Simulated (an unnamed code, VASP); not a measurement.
**Two plane-wave programs on Ca**

```xyz
2
Lattice="2.8057 1.6199 4.1250 -2.8057 1.6199 4.1250 0.0000 -3.2397 4.1250" Properties=species:S:1:pos:R:3 pbc="T T T"
Ca    0.0000    0.0000   10.7916
Ca    0.0000    0.0000    1.5834
```

Alike in both runs: task single point; functional PBE; k mesh 9 × 9 × 9; occupations gaussian, width 0.1 eV; no spin polarisation.

```csv
,VASP,unnamed code
version,VASP 6.6.1,unnamed code
potentials or method,"VASP PAW PBE potentials, release 64 (Ca_sv), cutoff 400 eV","scalar-relativistic, plane waves, PAW"
valence electrons in the cell,20,20
```

```tsv
	VASP	unnamed code	unnamed code less VASP
gap on the k mesh at the Fermi level (eV)	none	none	-
rms of the force components (eV/Å)	0.398	0.397	-0.0012
```

Atom by atom the forces differ by 0.001 eV/Å (rms over components). A gap of «none» marks a metal or a gap that the smearing closes.

Run times:

|  | VASP | unnamed code |
| --- | --- | --- |
| wall time | not given | 15 s |
| run on | 1 core | 2 threads |
| processor | Intel Xeon Platinum 8375C (Ice Lake) | Arm Neoverse N1 |
| launch command | `mpirun -np 1 vasp_std > vasp.out` | `dft run input.yaml --threads 2 --pin off --max-ram 4096MiB --backend cpu --events-out ev --progress --plain --runs-dir out` |

Each run was timed once on a shared host, so it is rough. A run may also have computed things that aren't shown. The unnamed code was a development build.
